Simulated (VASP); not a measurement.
# NbC7 (F-43m) in VASP: single point with PBE

Aim: the single point of NbC7 with PBE.

All numbers are computed with VASP 6.6.1; they aren't measurements. Logs are shortened: lines on timing, memory, paths and dates and some standing lists are left out, and cuts for length are marked.

### Step 1. The cell of the first run

The structure is cubic, space group F-43m (No. 216). The conventional cell has a = 6.570 Å, b = 6.570 Å, c = 6.570 Å, α = 90.00°, β = 90.00°, γ = 90.00°. Nb (site symmetry -43m) has 12 C at 2.37 Å within 3.1 Å. C (site symmetry 2mm) has 4 C at 1.69 Å within 2.2 Å. Within 3.1 Å of C (site symmetry -43m) lie 12 C at 2.37 Å.

The cell was generated, and may not be a known phase.

### Step 2. Single point, PBE

File INCAR:

```
SYSTEM = NbC7
  ALGO = Normal
  EDIFF = 1E-6
  ENCUT = 600
  GGA = PE
  GGA_COMPAT = .FALSE.
  ISIF = 2
  ISMEAR = 0
  LASPH = .TRUE.
  LCHARG = .FALSE.
  LREAL = .FALSE.
  LWAVE = .FALSE.
  NBANDS = 30
  NELM = 120
  PREC = Accurate
  SIGMA = 0.2
```

File KPOINTS:

```
k-points
0
G
  4 4 4
  0 0 0
```

File POSCAR:

```
NbC7
1.0
    0.0000000000      3.2848108368      3.2848108368
    3.2848108368      0.0000000000      3.2848108368
    3.2848108368      3.2848108368      0.0000000000
Nb C
1 7
Direct
    0.2500000000      0.2500000000      0.2500000000
    0.1815067168      0.8184932832      0.8184932832
    0.8184932832      0.1815067168      0.1815067168
    0.8184932832      0.1815067168      0.8184932832
    0.1815067168      0.8184932832      0.1815067168
    0.8184932832      0.8184932832      0.1815067168
    0.1815067168      0.1815067168      0.8184932832
    0.7500000000      0.7500000000      0.7500000000
```

Potentials or basis: VASP PAW PBE potentials, release 64 (Nb_sv, C).

Run with:

```
> cat potpaw_PBE.64/Nb_sv/POTCAR potpaw_PBE.64/C/POTCAR > POTCAR
> mpirun -np 1 vasp_std > vasp.out
```

OUTCAR:

```text
SYSTEM = NbC7
   EDIFF = 1E-6
   ENCUT = 600
   GGA = PE
   ISIF = 2
   ISMEAR = 0
   LASPH = .TRUE.
   LREAL = .FALSE.
   NELM = 120
   PREC = Accurate

 ion  position               nearest neighbor table
   1  0.250  0.250  0.250-   3 2.37   4 2.37   6 2.37   2 2.37   5 2.37   6 2.37   2 2.37   4 2.37
                             7 2.37   3 2.37   5 2.37   7 2.37
   2  0.182  0.818  0.818-   4 1.69   5 1.69   6 1.69   7 1.69   1 2.37   1 2.37
   3  0.818  0.182  0.182-   4 1.69   5 1.69   6 1.69   7 1.69   1 2.37   1 2.37
   4  0.818  0.182  0.818-   2 1.69   3 1.69   6 1.69   7 1.69   1 2.37   1 2.37
   5  0.182  0.818  0.182-   2 1.69   3 1.69   6 1.69   7 1.69   1 2.37   1 2.37
   6  0.818  0.818  0.182-   2 1.69   3 1.69   4 1.69   5 1.69   1 2.37   1 2.37
   7  0.182  0.182  0.818-   2 1.69   3 1.69   4 1.69   5 1.69   1 2.37   1 2.37
   8  0.750  0.750  0.750-

  LATTYP: Found a face centered cubic cell.
 ALAT       =     6.5696216736

  Lattice vectors:

 A1 = (   0.0000000000,   3.2848108368,   3.2848108368)
 A2 = (   3.2848108368,   0.0000000000,   3.2848108368)
 A3 = (   3.2848108368,   3.2848108368,   0.0000000000)

Analysis of symmetry for initial positions (statically):
=====================================================================
 Subroutine PRICEL returns:
 Original cell was already a primitive cell.

 Routine SETGRP: Setting up the symmetry group for a
 face centered cubic supercell.

 Subroutine GETGRP returns: Found 24 space group operations
 (whereof 24 operations were pure point group operations)
 out of a pool of 48 trial point group operations.

The static configuration has the point symmetry T_d .

Analysis of symmetry for dynamics (positions and initial velocities):
=====================================================================
 Subroutine PRICEL returns:
 Original cell was already a primitive cell.

 Routine SETGRP: Setting up the symmetry group for a
 face centered cubic supercell.

 Subroutine GETGRP returns: Found 24 space group operations
 (whereof 24 operations were pure point group operations)
 out of a pool of 48 trial point group operations.

The dynamic configuration has the point symmetry T_d .

 Subroutine INISYM returns: Found 24 space group operations
 (whereof 24 operations are pure point group operations),
 and found     1 'primitive' translations

[... 95 lines left out ...]
   ISIF   =      2    stress and relaxation
   ISYM   =      2    0-nonsym 1-usesym 2-fastsym
   POTIM  = 0.5000    time-step for ionic-motion
   TEBEG  =    0.0;   TEEND  =   0.0 temperature during run
   PSTRESS=    0.0 pullay stress
   NELECT =      41.0000    total number of electrons
   NUPDOWN=      -1.0000    fix difference up-down
   EMIN   =  10.00;   EMAX   =-10.00  energy-range for DOS
   EFERMI =   0.00;   METHOD = LEGACY
   ISMEAR =     0;   SIGMA  =   0.20  broadening in eV -4-tet -1-fermi 0-gaus
   EFERMI_NEDOS =   21; number of points for ismear=-14 and -15
   IALGO  =     38    algorithm
   IMIX   =      4    mixing-type and parameters
     AMIX     =   0.40;   BMIX     =  1.00
     AMIX_MAG =   1.60;   BMIX_MAG =  1.00
  volume/ion in A,a.u.               =       8.86        59.80
  Fermi-wavevector in a.u.,A,eV,Ry     =   1.364004  2.577594 25.313746  1.860508
  Thomas-Fermi vector in A             =   2.490358
   LORBIT       =      0    0 simple, 1 ext, 2 COOP (PROOUT), +10 PAW based schemes
   GGA     = PE    functional components
   LHFCALC =     F    Hartree Fock is set to
   AEXX    =    0.0000 exact exchange contribution
   IVDW    =     0    specifies the selected vdW correction
   LEPSILON=     F    determine dielectric tensor
   LRPA    =     F    only Hartree local field effects (RPA)
 non-spin polarized calculation
 Gauss-broadening in eV      SIGMA  =   0.20
  energy-cutoff  :      600.00
  volume of cell :       70.89
 maximum number of plane-waves:      2421
 NGX is ok and might be reduce to    40

 number of electron      41.0000001 magnetization

 Free energy of the ion-electron system (eV)
  ---------------------------------------------------
  ext. energy  EPLUGINS =         0.00000000
  ---------------------------------------------------
  free energy    TOTEN  =       -52.96302731 eV

  energy without entropy =      -52.88069159  energy(sigma->0) =      -52.92185945

 E-fermi :   8.0345     XC(G=0): -12.0310

 val. band max:        8.0237452218   @ k =   0.5000   0.2500   0.0000
 cond. band min:       8.0629757097   @ k =  -0.2500   0.5000   0.2500
 fundamental gap:      0.0392304879
 Fermi energy:         8.0345282792

 k-point     1 :       0.0000    0.0000    0.0000
  band No.  band energies     occupation
      1     -47.9322      2.00000
      2     -24.0291      2.00000
      3     -24.0291      2.00000
      4     -24.0291      2.00000
      5     -14.1155      2.00000
      6      -5.5059      2.00000
[... 253 lines left out ...]
     29      12.3302      0.00000
     30      13.5981      0.00000

------------------------ aborting loop because EDIFF is reached ----------------------------------------

  FORCE on cell =-STRESS in cart. coord.  units (eV):
  Direction    XX          YY          ZZ          XY          YZ          ZX
  --------------------------------------------------------------------------------------
  -------------------------------------------------------------------------------------
  Total       -0.2013724     -0.2013724     -0.2013724      0.0000000      0.0000000     -0.0000000
  in kB       -4.5514475     -4.5514475     -4.5514475      0.0000000      0.0000000     -0.0000000
  external PRESSURE =      -4.5514475 kB  Pullay stress =       0.0000000 kB

 VOLUME and BASIS-vectors are now :
 -----------------------------------------------------------------------------
  energy-cutoff  :      600.00
  volume of cell :       70.89
      direct lattice vectors                 reciprocal lattice vectors
     0.000000000  3.284810837  3.284810837    -0.152215767  0.152215767  0.152215767
     3.284810837  0.000000000  3.284810837     0.152215767 -0.152215767  0.152215767
     3.284810837  3.284810837  0.000000000     0.152215767  0.152215767 -0.152215767

 POSITION                                       TOTAL-FORCE (eV/Angst)
 -----------------------------------------------------------------------------------
      1.64241      1.64241      1.64241         0.000000     -0.000000     -0.000000
      5.37719      3.28481      3.28481        -0.057300     -0.000000     -0.000000
      1.19243      3.28481      3.28481         0.057300     -0.000000     -0.000000
      3.28481      5.37719      3.28481         0.000000     -0.057300     -0.000000
      3.28481      1.19243      3.28481         0.000000      0.057300     -0.000000
      3.28481      3.28481      5.37719         0.000000     -0.000000     -0.057300
      3.28481      3.28481      1.19243         0.000000     -0.000000      0.057300
      4.92722      4.92722      4.92722         0.000000     -0.000000     -0.000000
 -----------------------------------------------------------------------------------
    total drift:                               -0.000000     -0.000000     -0.000000

  FREE ENERGIE OF THE ION-ELECTRON SYSTEM (eV)
  ---------------------------------------------------
  free  energy   TOTEN  =       -52.9630273071 eV

  energy  without entropy=      -52.8806915888  energy(sigma->0) =      -52.92185945
```

stdout:

```text
POSCAR found type information on POSCAR NbC
 POSCAR found :  2 types and       8 ions
 scaLAPACK will be used
 LDA part: xc-table for (Slater+PW92), standard interpolation
 POSCAR, INCAR and KPOINTS ok, starting setup
 FFT: planning ... GRIDC
 FFT: planning ... GRID_SOFT
 FFT: planning ... GRID
 WAVECAR not read
 entering main loop
```

Wall time 24 s (1 thread of Intel Xeon 8481C, shared host); peak memory 0.24 GiB.

What came out:

* Free energy: -52.9630 eV
* Pressure: -0.5 GPa
* Largest force: 0.057 eV/Å
* Band gap on the k mesh: zero (an odd number of electrons rules out a gap without spin polarisation)

Forces on the atoms (eV/Å):
```
Nb   0.000  0.000  0.000
C   -0.057  0.000  0.000
C    0.057  0.000  0.000
C    0.000 -0.057  0.000
C    0.000  0.057  0.000
C    0.000  0.000 -0.057
C    0.000  0.000  0.057
C    0.000  0.000  0.000
```

Caveat: the k points lie up to 0.41 Å⁻¹ apart, too coarse for converged energies and pressures of a metal; an odd number of electrons without spin polarisation forces a metal; a magnetic or distorted state may lie lower.

The gap in the log of VASP goes by the Fermi energy; the results here count the filled bands.